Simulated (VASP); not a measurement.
# Sb (R-3m) in VASP: single point with PBEsol

Aim: the single point of Sb with PBEsol.

All numbers are computed with VASP 6.6.1; they aren't measurements. Logs are shortened: lines on timing, memory, paths and dates and some standing lists are left out, and cuts for length are marked.

## (1) The cell of the first run

Symmetry: R-3m, No. 166, trigonal system. Conventional cell: a = 4.322 Å, b = 4.322 Å, c = 11.081 Å, α = 90.00°, β = 90.00°, γ = 120.00°. Within 3.9 Å of Sb (site symmetry 3m) lie 6 Sb at 2.92 to 3.31 Å.

## (2) Single point, PBEsol

Contents of INCAR:

```
PREC     = Accurate       # precision mode
ENCUT    = 500            # plane-wave cutoff, eV
EDIFF    = 1E-6           # SCF threshold, eV
ISMEAR   = -1             # smearing method
SIGMA    = 0.1            # smearing width, eV
LREAL    = F              # projectors in reciprocal space
LASPH    = T              # aspherical terms in the spheres
NELM     = 120            # most SCF steps
ALGO     = Normal         # electronic algorithm
ISIF     = 2              # what is computed and relaxed
LWAVE    = F              # write WAVECAR
LCHARG   = F              # write CHGCAR
GGA      = PS             # functional
NBANDS   = 12             # bands
GGA_COMPAT= F
```

Contents of KPOINTS:

```
regular mesh
0
Gamma
  7 7 7
```

Contents of POSCAR:

```
Sb
1.0
    2.1609332130      1.2476153722      3.6935747217
   -2.1609332130      1.2476153722      3.6935747217
    0.0000000000     -2.4952307445      3.6935747217
Sb
2
Direct
    0.2354054894      0.2354054894      0.2354054894
    0.7645945106      0.7645945106      0.7645945106
```

Potentials or basis: VASP PAW PBE potentials, release 64 (Sb).

The run is started by

```sh
$ cat potpaw_PBE.64/Sb/POTCAR > POTCAR
$ mpirun -np 1 vasp_std > vasp.out
```

OUTCAR:

```text
PREC = Accurate
   ENCUT = 500
   EDIFF = 1E-6
   ISMEAR = -1
   LREAL = F
   LASPH = T
   NELM = 120
   ISIF = 2
   GGA = PS

 ion  position               nearest neighbor table
   1  0.235  0.235  0.235-   2 2.92   2 2.92   2 2.92   2 3.31   2 3.31   2 3.31
   2  0.765  0.765  0.765-   1 2.92   1 2.92   1 2.92   1 3.31   1 3.31   1 3.31

  LATTYP: Found a trigonal (rhomboedric) cell.
 ALAT       =     4.4574287087
 COS(alpha) =     0.5299501992

  Lattice vectors:

 A1 = (   2.1609332130,   1.2476153722,   3.6935747217)
 A2 = (  -2.1609332130,   1.2476153722,   3.6935747217)
 A3 = (   0.0000000000,  -2.4952307445,   3.6935747217)

Analysis of symmetry for initial positions (statically):
=====================================================================
 Subroutine PRICEL returns:
 Original cell was already a primitive cell.

 Routine SETGRP: Setting up the symmetry group for a
 trigonal (rhombohedral) supercell.

 Subroutine GETGRP returns: Found 12 space group operations
 (whereof 12 operations were pure point group operations)
 out of a pool of 12 trial point group operations.

The static configuration has the point symmetry D_3d.

Analysis of symmetry for dynamics (positions and initial velocities):
=====================================================================
 Subroutine PRICEL returns:
 Original cell was already a primitive cell.

 Routine SETGRP: Setting up the symmetry group for a
 trigonal (rhombohedral) supercell.

 Subroutine GETGRP returns: Found 12 space group operations
 (whereof 12 operations were pure point group operations)
 out of a pool of 12 trial point group operations.

The dynamic configuration has the point symmetry D_3d.

 Subroutine INISYM returns: Found 12 space group operations
 (whereof 12 operations are pure point group operations),
 and found     1 'primitive' translations

----------------------------------------------------------------------------------------

                                     Primitive cell

  volume of cell :      59.7476

  direct lattice vectors                    reciprocal lattice vectors
     2.160933213  1.247615372  3.693574722     0.231381515  0.133588180  0.090246809
    -2.160933213  1.247615372  3.693574722    -0.231381515  0.133588180  0.090246809
     0.000000000 -2.495230745  3.693574722     0.000000000 -0.267176360  0.090246809

  length of vectors
     4.457428709  4.457428709  4.457428709     0.282006549  0.282006549  0.282006549

  position of ions in fractional coordinates (direct lattice)
[... 89 lines left out ...]
   PSTRESS=    0.0 pullay stress
   NELECT =      10.0000    total number of electrons
   NUPDOWN=      -1.0000    fix difference up-down
   EMIN   =  10.00;   EMAX   =-10.00  energy-range for DOS
   EFERMI =   0.00;   METHOD = LEGACY
   ISMEAR =    -1;   SIGMA  =   0.10  broadening in eV -4-tet -1-fermi 0-gaus
   EFERMI_NEDOS =   21; number of points for ismear=-14 and -15
   IALGO  =     38    algorithm
   IMIX   =      4    mixing-type and parameters
     AMIX     =   0.40;   BMIX     =  1.00
     AMIX_MAG =   1.60;   BMIX_MAG =  1.00
  volume/ion in A,a.u.               =      29.87       201.60
  Fermi-wavevector in a.u.,A,eV,Ry     =   0.902197  1.704905 11.074593  0.813960
  Thomas-Fermi vector in A             =   2.025371
   LORBIT       =      0    0 simple, 1 ext, 2 COOP (PROOUT), +10 PAW based schemes
   GGA     = PS    functional components
   LHFCALC =     F    Hartree Fock is set to
   AEXX    =    0.0000 exact exchange contribution
   IVDW    =     0    specifies the selected vdW correction
   LEPSILON=     F    determine dielectric tensor
   LRPA    =     F    only Hartree local field effects (RPA)
 non-spin polarized calculation
  energy-cutoff  :      500.00
  volume of cell :       59.75
 maximum number of plane-waves:      1531
 NGX is ok and might be reduce to    36

 number of electron      10.0000000 magnetization

 Free energy of the ion-electron system (eV)
  ---------------------------------------------------
  ext. energy  EPLUGINS =         0.00000000
  ---------------------------------------------------
  free energy    TOTEN  =        -9.13925747 eV

  energy without entropy =       -9.12998384  energy(sigma->0) =       -9.13462066

 E-fermi :   7.1489     XC(G=0):  -9.7199

 val. band max:        6.9761873541   @ k =   0.2857   0.1429   0.1429
 cond. band min:       7.3112685289   @ k =   0.4286   0.0000   0.0000
 fundamental gap:      0.3350811748
 Fermi energy:         7.1489257853

 k-point     1 :       0.0000    0.0000    0.0000
  band No.  band energies     occupation
      1      -5.5137      2.00000
      2       2.5119      2.00000
      3       5.2667      2.00000
      4       5.4227      2.00000
      5       5.4227      2.00000
      6       9.5086      0.00000
      7      10.0329      0.00000
      8      10.0329      0.00000
      9      12.1899      0.00000
     10      12.1899      0.00000
     11      12.3550      0.00000
     12      13.7267      0.00000
[... 331 lines left out ...]
 k-point    24 :       0.4286    0.2857    0.1429
  band No.  band energies     occupation
      1      -4.1838      2.00000
      2      -0.4578      2.00000
      3       3.3479      2.00000
      4       4.3723      2.00000
      5       5.8965      1.99999
      6       8.6884      0.00000
      7       9.9338      0.00000
      8      10.6324      0.00000
      9      11.9291      0.00000
     10      14.5780      0.00000
     11      15.5178      0.00000
     12      16.1413      0.00000

 [... further k-points ...]

------------------------ aborting loop because EDIFF is reached ----------------------------------------

  FORCE on cell =-STRESS in cart. coord.  units (eV):
  Direction    XX          YY          ZZ          XY          YZ          ZX
  --------------------------------------------------------------------------------------
  -------------------------------------------------------------------------------------
  Total        0.0879450      0.0879450      0.0418123     -0.0000000     -0.0000000      0.0000000
  in kB        2.3583122      2.3583122      1.1212296     -0.0000000     -0.0000000      0.0000000
  external PRESSURE =       1.9459513 kB  Pullay stress =       0.0000000 kB

 VOLUME and BASIS-vectors are now :
 -----------------------------------------------------------------------------
  energy-cutoff  :      500.00
  volume of cell :       59.75
      direct lattice vectors                 reciprocal lattice vectors
     2.160933213  1.247615372  3.693574722     0.231381515  0.133588180  0.090246809
    -2.160933213  1.247615372  3.693574722    -0.231381515  0.133588180  0.090246809
     0.000000000 -2.495230745  3.693574722     0.000000000 -0.267176360  0.090246809

 POSITION                                       TOTAL-FORCE (eV/Angst)
 -----------------------------------------------------------------------------------
      0.00000     -0.00000      2.60846         0.000000     -0.000000      0.041080
      0.00000     -0.00000      8.47226         0.000000      0.000000     -0.041080
 -----------------------------------------------------------------------------------
    total drift:                                0.000000      0.000000     -0.000000

  FREE ENERGIE OF THE ION-ELECTRON SYSTEM (eV)
  ---------------------------------------------------
  free  energy   TOTEN  =        -9.1392574750 eV

  energy  without entropy=       -9.1299838419  energy(sigma->0) =       -9.13462066
```

stdout:

```text
POSCAR found type information on POSCAR Sb
 POSCAR found :  1 types and       2 ions
 scaLAPACK will be used
 -----------------------------------------------------------------------------
|                                                                             |
|                                                                             |
|     You enforced a specific xc type in the INCAR file but a different       |
|     I HOPE YOU KNOW WHAT YOU ARE DOING!                                     |
|                                                                             |
 -----------------------------------------------------------------------------

 LDA part: xc-table for (Slater+PW92), standard interpolation
 POSCAR, INCAR and KPOINTS ok, starting setup
 FFT: planning ... GRIDC
 FFT: planning ... GRID_SOFT
 FFT: planning ... GRID
 WAVECAR not read
 entering main loop
```

Wall time 20 s (1 thread of Intel Xeon (Emerald Rapids), shared host); peak memory 0.2 GiB.

What came out:

* Free energy: -9.1393 eV
* Pressure: 0.2 GPa
* Largest force: 0.041 eV/Å

Forces in eV/Å, atoms in the order of the input:
```
Sb   0.000  0.000  0.041
Sb   0.000  0.000 -0.041
```

Stress tensor (GPa, compression positive):
```
0.24 0.00 0.00
0.00 0.24 0.00
0.00 0.00 0.11
```

Levels at points of the mesh, in eV from the Fermi level:
```tsv
k point	band 2	band 3	band 4	band 5	band 6	band 7	band 8	band 9
(0.00, 0.00, 0.00)	-4.64	-1.88	-1.73	-1.73	2.36	2.88	2.88	5.04
```

Caveat: the PAW data sets were made with another functional, which shifts forces and pressure a little; spin-orbit coupling is left out, which moves the levels of the heavy elements.
